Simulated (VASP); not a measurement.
Pd, 2 atoms in the cell. The cell holds a sheet with vacuum, 2 atoms: a = 4.297 Å, b = 4.297 Å, c = 23.800 Å, α = 90.00°, β = 90.00°, γ = 120.00°. 

```yaml
Program: VASP 6.6.1
Task: single point
Functional: PBE
Potentials_or_basis: VASP PAW PBE potentials, release 64 (Pd)
Cutoff: 400 eV
k_mesh: 6 × 6 × 1
Occupations: gaussian, width 0.1 eV
Spin: no spin polarisation
Dipole_correction: yes
Further_INCAR_settings: ALGO = Normal; EDIFF = 1e-06; NBANDS = 17; NELMDL = -8
```

Potentials or basis: VASP PAW PBE potentials, release 64 (Pd).

Run with:

```bash
$ cat potpaw_PBE.64/Pd/POTCAR > POTCAR
$ mpirun -np 1 vasp_std > vasp.out
```

Hardware: 1 thread of Intel(R) Xeon(R) Platinum 8375C CPU @ 2.90GHz (Ice Lake) (shared host).

Problem. Estimate the wall time of this run.

Solution. Wall time 36 s on 1 thread of Intel(R) Xeon(R) Platinum 8375C CPU @ 2.90GHz (Ice Lake) (shared host), peak memory 0.34 GiB. Counts: scf iterations 23, k points 7.
